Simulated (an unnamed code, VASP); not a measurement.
## WS2 in VASP and in the unnamed code

File INCAR:

```
ALGO     = Normal         # electronic algorithm
DIPOL    = 0.5 0.5 0.399
EDIFF    = 1E-6           # SCF threshold, eV
ENCUT    = 400            # plane-wave cutoff, eV
GGA      = PE             # functional
GGA_COMPAT= False        
IDIPOL   = 3            
ISIF     = 2              # what is computed and relaxed
ISMEAR   = 0              # smearing method
IVDW     = 12             # dispersion correction
LASPH    = True           # aspherical terms in the spheres
LCHARG   = True           # write CHGCAR
LDIPOL   = True         
LELF     = True           # ELF
LREAL    = False          # projectors in reciprocal space
LVACPOTAV= True         
LVHAR    = True         
LWAVE    = False          # write WAVECAR
NBANDS   = 35             # bands
NELM     = 120            # most SCF steps
NELMDL   = -8           
PREC     = Accurate       # precision mode
SIGMA    = 0.05           # smearing width, eV
```

File KPOINTS:

```
k-points
0
Gamma
  9 9 1
```

Contents of POSCAR:

```
WS2
1.0
    3.1595943651      0.0000000000      0.0000000000
   -1.5797971825      2.7362889858      0.0000000000
    0.0000000000      0.0000000000     23.8037626951
W S
2 4
Direct
    0.0000000000      0.0000000000      0.2552512706
    1.0000000000      2.0000000000      0.5426798354
    0.3333333333      0.6666666667      0.3214567985
    0.3333333333      0.6666666667      0.1890457428
    0.6666666667      1.3333333333      0.6088853632
    0.6666666667      1.3333333333      0.4764743076
```

Input for the unnamed code:

```yaml
crystal:
  lattice:
    - [3.1595943651, 0.0, 0.0]
    - [-1.5797971825, 2.7362889858, 0.0]
    - [0.0, 0.0, 23.8037626951]
  atoms:
    - { symbol: W, position: [0.0, 0.0, 0.2552512706] }
    - { symbol: S, position: [0.3333333333, 0.6666666667, 0.3214567985] }
    - { symbol: S, position: [0.3333333333, 0.6666666667, 0.1890457428] }
    - { symbol: W, position: [1.0, 2.0, 0.5426798354] }
    - { symbol: S, position: [0.6666666667, 1.3333333333, 0.6088853632] }
    - { symbol: S, position: [0.6666666667, 1.3333333333, 0.4764743076] }
basis:
  ecutwfc: "700 eV"
kpoints:
  mp_grid: { grid: [9, 9, 1] }
hamiltonian:
  xc: pbe
  pseudopotentials: { kind: paw, paw: { folder: soft_1 } }
  dispersion: d3bj
scf:
  occupations: { method: gaussian, width: 0.05 }
  lower_state_search: light
output:
  forces: true
  eigenvalues: true
efield:
  axis: 3
  dipole_correction: true
  ramp_width: 0.04
```

Alike in both runs: task single point; functional PBE; dispersion D3(BJ); k mesh 9 × 9 × 1; occupations gaussian, width 0.05 eV; no spin polarisation.

|  | VASP | unnamed code |
| --- | --- | --- |
| version | VASP 6.6.1 | unnamed code |
| potentials or method | VASP PAW PBE potentials, release 64 (W_sv, S), cutoff 400 eV | scalar-relativistic, plane waves, PAW |
| valence electrons in the cell | 52 | 52 |

```csv
,VASP,unnamed code,unnamed code less VASP
gap on the k mesh at the Fermi level (eV),1.83,1.82,-0.014
rms of the force components (eV/Å),0.028,0.027,-0.0011
```

Spin-orbit coupling is off throughout.

Time and hardware:

- unnamed code: 22 s of wall time on 1 thread of an Arm Neoverse V2, started by `dft run input.yaml --threads 1 --pin off --max-ram 3072MiB --backend cpu --events-out ev --progress --plain --runs-dir out`.

Each run was timed once on a shared host, so it is rough. A run may also have computed things that aren't shown. The unnamed code was a development build. These times show the scale of the cost.
